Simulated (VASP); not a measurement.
# GaAs (Pm-3m) in VASP: further runs

GaAs is run at these levels: PBE; tasks: relaxation of cell and atoms.

Everything below comes from runs of VASP 6.6.1. Logs are shortened: lines on timing, memory, paths and dates and some standing lists are left out, and cuts for length are marked.

## Step 1: The cell of the first run

It takes space group Pm-3m (No. 221, cubic). Conventional cell: a = 3.260 Å, b = 3.260 Å, c = 3.260 Å, α = 90.00°, β = 90.00°, γ = 90.00°. Within 3.7 Å of Ga (site symmetry m-3m) lie 8 As at 2.82 Å and 6 Ga at 3.26 Å. As (site symmetry m-3m) has 8 Ga at 2.82 Å and 6 As at 3.26 Å within 3.7 Å.

## Step 2: Relaxation of cell and atoms, PBE, target pressure 15 GPa, at which the enthalpy is minimised

Contents of INCAR:

```
PREC = Accurate
ENCUT = 500
EDIFF = 1E-7
ISMEAR = -1
SIGMA = 0.01
LREAL = F
LASPH = T
NELM = 120
ALGO = Normal
ISIF = 3
LWAVE = F
LCHARG = F
GGA = PE
IBRION = 2
NSW = 80
EDIFFG = -0.02
PSTRESS = 150.0
GGA_COMPAT = F
NELMIN = 4
```

Contents of KPOINTS:

```
Automatic mesh
0
Gamma
  7 7 7
```

Contents of POSCAR:

```
GaAs
1.0
    3.2600000000      0.0000000000      0.0000000000
    0.0000000000      3.2600000000      0.0000000000
    0.0000000000      0.0000000000      3.2600000000
Ga As
1 1
Direct
    0.0000000000      0.0000000000      0.0000000000
    0.5000000000      0.5000000000      0.5000000000
```

Potentials or basis: VASP PAW PBE potentials, release 64 (Ga_d, As).

The run is started by

```console
cat potpaw_PBE.64/Ga_d/POTCAR potpaw_PBE.64/As/POTCAR > POTCAR
mpirun -np 1 vasp_std > vasp.out
```

OUTCAR:

```text
PREC = Accurate
   ENCUT = 500
   EDIFF = 1E-7
   ISMEAR = -1
   LREAL = F
   LASPH = T
   NELM = 120
   ISIF = 3
   GGA = PE
   IBRION = 2
   NSW = 80
   EDIFFG = -0.02
   PSTRESS = 150.0
   NELMIN = 4

 ion  position               nearest neighbor table
   1  0.000  0.000  0.000-   2 2.82   2 2.82   2 2.82   2 2.82   2 2.82   2 2.82   2 2.82   2 2.82

   2  0.500  0.500  0.500-   1 2.82   1 2.82   1 2.82   1 2.82   1 2.82   1 2.82   1 2.82   1 2.82

  LATTYP: Found a simple cubic cell.
 ALAT       =     3.2600000000

  Lattice vectors:

 A1 = (   3.2600000000,   0.0000000000,   0.0000000000)
 A2 = (   0.0000000000,   3.2600000000,   0.0000000000)
 A3 = (   0.0000000000,   0.0000000000,   3.2600000000)

Analysis of symmetry for initial positions (statically):
=====================================================================
 Subroutine PRICEL returns:
 Original cell was already a primitive cell.

 Routine SETGRP: Setting up the symmetry group for a
 simple cubic supercell.

 Subroutine GETGRP returns: Found 48 space group operations
 (whereof 48 operations were pure point group operations)
 out of a pool of 48 trial point group operations.

The static configuration has the point symmetry O_h .

Analysis of symmetry for dynamics (positions and initial velocities):
=====================================================================
 Subroutine PRICEL returns:
 Original cell was already a primitive cell.

 Routine SETGRP: Setting up the symmetry group for a
 simple cubic supercell.

 Subroutine GETGRP returns: Found 48 space group operations
 (whereof 48 operations were pure point group operations)
 out of a pool of 48 trial point group operations.

The dynamic configuration has the point symmetry O_h .

 Subroutine INISYM returns: Found 48 space group operations
 (whereof 48 operations are pure point group operations),
 and found     1 'primitive' translations

----------------------------------------------------------------------------------------

                                     Primitive cell

  volume of cell :      34.6460

  direct lattice vectors                    reciprocal lattice vectors
     3.260000000  0.000000000  0.000000000     0.306748466  0.000000000  0.000000000
     0.000000000  3.260000000  0.000000000     0.000000000  0.306748466  0.000000000
[... 69 lines left out ...]
   NGXF,Y,Z  is equivalent  to a cutoff of  24.48, 24.48, 24.48 a.u.
 SYSTEM =  unknown system
   PREC   = accura    normal or accurate (medium, high low for compatibility)
   ISTART =      0    job   : 0-new  1-cont  2-samecut
   ICHARG =      2    charge: 1-file 2-atom 10-const
   ISPIN  =      1    spin polarized calculation?
   LNONCOLLINEAR =      F non collinear calculations
   LSORBIT =      F    spin-orbit coupling
   LASPH  =      T    aspherical Exc in radial PAW
   ENCUT  =  500.0 eV  36.75 Ry    6.06 a.u.   5.94  5.94  5.94*2*pi/ulx,y,z
   NELM   =    120;   NELMIN=  4; NELMDL= -5     # of ELM steps
   EDIFF  = 0.1E-06   stopping-criterion for ELM
   LREAL  =      F    real-space projection
   EDIFFG = -.2E-01   stopping-criterion for IOM
   NSW    =     80    number of steps for IOM
   IBRION =      2    ionic relax: 0-MD 1-quasi-New 2-CG
   NFREE  =      1    steps in history (QN), initial steepest desc. (CG)
   ISIF   =      3    stress and relaxation
   ISYM   =      2    0-nonsym 1-usesym 2-fastsym
   POTIM  = 0.5000    time-step for ionic-motion
   TEBEG  =    0.0;   TEEND  =   0.0 temperature during run
   PSTRESS=  150.0 pullay stress
   NELECT =      18.0000    total number of electrons
   NUPDOWN=      -1.0000    fix difference up-down
   EMIN   =  10.00;   EMAX   =-10.00  energy-range for DOS
   EFERMI =   0.00;   METHOD = LEGACY
   ISMEAR =    -1;   SIGMA  =   0.01  broadening in eV -4-tet -1-fermi 0-gaus
   EFERMI_NEDOS =   21; number of points for ismear=-14 and -15
   IALGO  =     38    algorithm
   IMIX   =      4    mixing-type and parameters
     AMIX     =   0.40;   BMIX     =  1.00
     AMIX_MAG =   1.60;   BMIX_MAG =  1.00
  volume/ion in A,a.u.               =      17.32       116.90
  Fermi-wavevector in a.u.,A,eV,Ry     =   1.316077  2.487025 23.566100  1.732059
  Thomas-Fermi vector in A             =   2.446215
   LORBIT       =      0    0 simple, 1 ext, 2 COOP (PROOUT), +10 PAW based schemes
   GGA     = PE    functional components
   LHFCALC =     F    Hartree Fock is set to
   AEXX    =    0.0000 exact exchange contribution
   IVDW    =     0    specifies the selected vdW correction
   LEPSILON=     F    determine dielectric tensor
   LRPA    =     F    only Hartree local field effects (RPA)
 conjugate gradient relaxation of ions
 non-spin polarized calculation
  energy-cutoff  :      500.00
  volume of cell :       34.65
 maximum number of plane-waves:       896
 NGX is ok and might be reduce to    24
   NGX = 11   NGY = 11   NGZ = 11

--------------------------------------- Ionic step        1  -------------------------------------------

 number of electron      18.0000028 magnetization

 Free energy of the ion-electron system (eV)
  ---------------------------------------------------
  ext. energy  EPLUGINS =         0.00000000
  ---------------------------------------------------
  free energy    TOTEN  =        -7.15128379 eV

  energy without entropy =       -7.14977593  energy(sigma->0) =       -7.15052986

------------------------ aborting loop because EDIFF is reached ----------------------------------------

  FORCE on cell =-STRESS in cart. coord.  units (eV):
  Direction    XX          YY          ZZ          XY          YZ          ZX
  --------------------------------------------------------------------------------------
  -------------------------------------------------------------------------------------
  Total        1.5259097      1.5259097      1.5259097     -0.0000000      0.0000000     -0.0000000
  in kB       70.5645572     70.5645572     70.5645572     -0.0000000      0.0000000     -0.0000000
  external PRESSURE =     -79.4354428 kB  Pullay stress =     150.0000000 kB
[... 63 lines left out ...]
--------------------------------------- Ionic step        3  -------------------------------------------

 number of electron      17.9999993 magnetization

 Free energy of the ion-electron system (eV)
  ---------------------------------------------------
  ext. energy  EPLUGINS =         0.00000000
  ---------------------------------------------------
  free energy    TOTEN  =        -6.99861024 eV

  energy without entropy =       -6.99710372  energy(sigma->0) =       -6.99785698

 E-fermi :   7.6311     XC(G=0): -11.6545

 val. band max:        7.3763598651   @ k =   0.1429   0.1429   0.0000
 cond. band min:       7.6432112566   @ k =   0.4286   0.2857   0.1429
 fundamental gap:      0.2668513914
 Fermi energy:         7.6310810302

 k-point     1 :       0.0000    0.0000    0.0000
  band No.  band energies     occupation
      1      -7.3425      2.00000
      2      -7.3425      2.00000
      3      -7.1987      2.00000
      4      -7.1874      2.00000
      5      -7.1874      2.00000
      6      -7.1874      2.00000
      7       6.4524      2.00000
      8       6.7898      2.00000
      9       6.7898      2.00000
     10       6.7898      2.00000
     11      12.2312      0.00000
     12      12.2312      0.00000
     13      19.0104      0.00000
[... 335 lines left out ...]
  energy  without entropy=       -6.9971037236  energy(sigma->0) =       -6.99785698

  enthalpy is  TOTEN    =        -3.9677969604 eV   P V=        3.0308132843

 reached required accuracy - stopping structural energy minimisation
```

Wall time 13 s (1 thread of Intel Xeon Platinum 8488C (Sapphire Rapids), shared host); peak memory 0.14 GiB.

Results:

```
Free energy                                            : -6.9986 eV
Relaxed volume                                         : 16.19 Å³/atom
Relaxed cell                                           : a = 3.187 Å, b = 3.187 Å, c = 3.187 Å, α = 90.00°, β = 90.00°, γ = 90.00°
Space group after relaxing (to 0.05 Å)                 : Pm-3m (No. 221)
Energy change on relaxing (the enthalpy is what falls) : +76.3 meV/atom
Ionic steps                                            : 3
Pressure after relaxing                                : 14.9 GPa
Band gap on the k mesh                                 : zero (band 9 reaches 9.20 eV, above the bottom of band 10 at 5.70 eV)
```

The path:
| step | energy change (eV) | largest force (eV/Å) | pressure (GPa) | volume (Å³) |
| --- | --- | --- | --- | --- |
| 1 | 0.0000 | 0.0000 | 7.06 | 34.65 |
| 2 | 0.3744 | 0.0000 | 23.73 | 30.52 |
| 3 | 0.1527 | 0.0000 | 14.93 | 32.37 |

Final structure:
```cif
data_structure
_symmetry_space_group_name_H-M 'P 1'
_symmetry_Int_Tables_number 1
_cell_length_a 3.1871
_cell_length_b 3.1871
_cell_length_c 3.1871
_cell_angle_alpha 90.000
_cell_angle_beta 90.000
_cell_angle_gamma 90.000
_cell_volume 32.37
loop_
_atom_site_label
_atom_site_type_symbol
_atom_site_fract_x
_atom_site_fract_y
_atom_site_fract_z
_atom_site_occupancy
Ga1 Ga 0.00000 0.00000 0.00000 1
As1 As 0.50000 0.50000 0.50000 1
```

Caveat: the cell is relaxed towards a set pressure, so the enthalpy falls and the energy may rise.

## Step 3: Relaxation of cell and atoms, PBE, target pressure 30 GPa, at which the enthalpy is minimised

Contents of INCAR:

```
SYSTEM = GaAs
ALGO = Normal ; EDIFF = 1E-7
EDIFFG = -0.02 ; ENCUT = 500
GGA = PE ; GGA_COMPAT = .FALSE.
IBRION = 2 ; ISIF = 3
ISMEAR = -1 ; LASPH = .TRUE.
LCHARG = .FALSE. ; LREAL = .FALSE.
LWAVE = .FALSE. ; NELM = 120
NELMIN = 4 ; NSW = 80
PREC = Accurate ; PSTRESS = 300.0
SIGMA = 0.01
```

Contents of KPOINTS:

```
k-points
0
G
  7 7 7
  0 0 0
```

POSCAR is that of step 2.

Potentials or basis: VASP PAW PBE potentials, release 64 (Ga_d, As).

The run is started by

```console
cat potpaw_PBE.64/Ga_d/POTCAR potpaw_PBE.64/As/POTCAR > POTCAR
mpirun -np 1 vasp_std > vasp.out
```

Run time: 30 s. Hardware: 1 thread of Intel Xeon Platinum 8488C (Sapphire Rapids), shared host; peak memory 0.14 GiB.

Results (log left out):

```yaml
Free_energy: -6.6023 eV
Relaxed_volume: 14.74 Å³/atom
Relaxed_cell: a = 3.089 Å, b = 3.089 Å, c = 3.089 Å, α = 90.00°, β = 90.00°, γ = 90.00°
Space_group_after_relaxing_to_0.05_Å: Pm-3m (No. 221)
Energy_change_on_relaxing_the_enthalpy_is_what_falls: +274.5 meV/atom
Ionic_steps: 7
Pressure_after_relaxing: 30.0 GPa
Band_gap_on_the_k_mesh: zero (band 9 reaches 10.57 eV, above the bottom of band 10 at 6.96 eV)
```

Step by step:
```csv
step,energy change (eV),largest force (eV/Å),pressure (GPa),volume (Å³)
1,0.0000,0.0000,7.06,34.65
2,2.6165,0.0000,94.51,23.64
3,0.5035,0.0000,28.39,29.72
4,0.5396,0.0000,29.67,29.52
5,0.5577,0.0000,30.33,29.42
6,0.5366,0.0000,29.55,29.54
7,0.5490,0.0000,30.02,29.47
```

Final structure:
```cif
data_structure
_symmetry_space_group_name_H-M 'P 1'
_symmetry_Int_Tables_number 1
_cell_length_a 3.0889
_cell_length_b 3.0889
_cell_length_c 3.0889
_cell_angle_alpha 90.000
_cell_angle_beta 90.000
_cell_angle_gamma 90.000
_cell_volume 29.47
loop_
_atom_site_label
_atom_site_type_symbol
_atom_site_fract_x
_atom_site_fract_y
_atom_site_fract_z
_atom_site_occupancy
Ga1 Ga 0.00000 0.00000 0.00000 1
As1 As 0.50000 0.50000 0.50000 1
```

Levels at points of the mesh, in eV from the Fermi level:
| k point | band 6 | band 7 | band 8 | band 9 | band 10 | band 11 | band 12 | band 13 |
| --- | --- | --- | --- | --- | --- | --- | --- | --- |
| (0.00, 0.00, 0.00) | -14.96 | -0.98 | -0.98 | -0.98 | -0.45 | 4.46 | 4.46 | 12.50 |

Caveat: the cell is relaxed towards a set pressure, so the enthalpy falls and the energy may rise.

## Step 4: Relaxation of cell and atoms, PBE, target pressure 45 GPa, at which the enthalpy is minimised

Contents of INCAR:

```
PREC = Accurate
ENCUT = 500
EDIFF = 1E-7
ISMEAR = -1
SIGMA = 0.01
LREAL = F
LASPH = T
NELM = 120
ALGO = Normal
ISIF = 3
LWAVE = F
LCHARG = F
GGA = PE
IBRION = 2
NSW = 80
EDIFFG = -0.02
PSTRESS = 450.0
GGA_COMPAT = F
NELMIN = 4
```

Contents of KPOINTS:

```
regular mesh
0
Gamma
  7 7 7
```

POSCAR is that of step 3.

The run is started by

```console
cat potpaw_PBE.64/Ga_d/POTCAR potpaw_PBE.64/As/POTCAR > POTCAR
mpirun -np 1 vasp_std > vasp.out
```

Run time: 52 s. Hardware: 1 thread of Intel Xeon Platinum 8488C (Sapphire Rapids), shared host; peak memory 0.14 GiB.

It converged, with:

```
Free energy                                            : -6.1395 eV
Relaxed volume                                         : 13.74 Å³/atom
Relaxed cell                                           : a = 3.018 Å, b = 3.018 Å, c = 3.018 Å, α = 90.00°, β = 90.00°, γ = 90.00°
Space group after relaxing (to 0.05 Å)                 : Pm-3m (No. 221)
Energy change on relaxing (the enthalpy is what falls) : +505.9 meV/atom
Ionic steps                                            : 16
Pressure after relaxing                                : 45.1 GPa
Band gap on the k mesh                                 : zero (band 9 reaches 11.67 eV, above the bottom of band 10 at 7.81 eV)
```

Step by step:
| step | energy change (eV) | largest force (eV/Å) | pressure (GPa) | volume (Å³) |
| --- | --- | --- | --- | --- |
| 1 | 0.0000 | 0.0000 | 7.06 | 34.65 |
| 2 | 8.7304 | 0.0000 | 282.75 | 17.88 |
| 3 | 0.7875 | 0.0000 | 38.07 | 28.34 |
| 4 | 0.9206 | 0.0000 | 42.11 | 27.81 |
| 5 | 1.0180 | 0.0000 | 45.24 | 27.45 |
| 6 | 0.9809 | 0.0000 | 44.06 | 27.59 |
| 7 | 0.9825 | 0.0000 | 44.13 | 27.58 |
| 8 | 0.9871 | 0.0000 | 44.28 | 27.57 |
| 9 | 0.9872 | 0.0000 | 44.26 | 27.57 |
| 10 | 0.9873 | 0.0000 | 44.26 | 27.56 |
| 11 | 0.9877 | 0.0000 | 44.28 | 27.56 |
| 12 | 0.9885 | 0.0000 | 44.31 | 27.56 |
| 13 | 0.9900 | 0.0000 | 44.37 | 27.55 |
| 14 | 0.9931 | 0.0000 | 44.47 | 27.54 |
| 15 | 0.9993 | 0.0000 | 44.68 | 27.52 |
| 16 | 1.0118 | 0.0000 | 45.06 | 27.48 |

Final structure:
```xyz
2
Lattice="3.0176 0.0000 0.0000 0.0000 3.0176 0.0000 0.0000 0.0000 3.0176" Properties=species:S:1:pos:R:3 pbc="T T T"
Ga    0.0000    0.0000    0.0000
As    1.5088    1.5088    1.5088
```

Levels at points of the mesh, in eV from the Fermi level:
| k point | band 5 | band 6 | band 7 | band 8 | band 9 | band 10 | band 11 | band 12 | band 13 |
| --- | --- | --- | --- | --- | --- | --- | --- | --- | --- |
| (0.00, 0.00, 0.00) | -15.11 | -15.11 | -1.10 | -1.10 | -1.10 | 0.14 | 4.35 | 4.35 | 13.40 |

Caveat: the cell is relaxed towards a set pressure, so the enthalpy falls and the energy may rise; the volume moved by over 15 % at a fixed basis, so the end points are rough.

## Step 5: Overview

| cell | gap on the mesh (eV) | pressure (GPa) |
| --- | --- | --- |
| relaxed to 15 GPa | none | 14.9 |
| relaxed to 30 GPa | none | 30.0 |
| relaxed to 45 GPa | none | 45.1 |

Alike in all rows: task relaxation of cell and atoms; level PBE; potentials or basis VASP PAW PBE potentials, release 64 (Ga_d, As); no spin polarisation; k mesh 7 × 7 × 7; cutoff (eV) 500; smearing fermi-dirac 0.01 eV.

Caveats: the cell is relaxed towards a set pressure, so the enthalpy falls and the energy may rise; the volume moved by over 15 % at a fixed basis, so the end points are rough (some runs).

Total energies depend on the potentials used, so only differences within one code and one set of settings carry meaning.
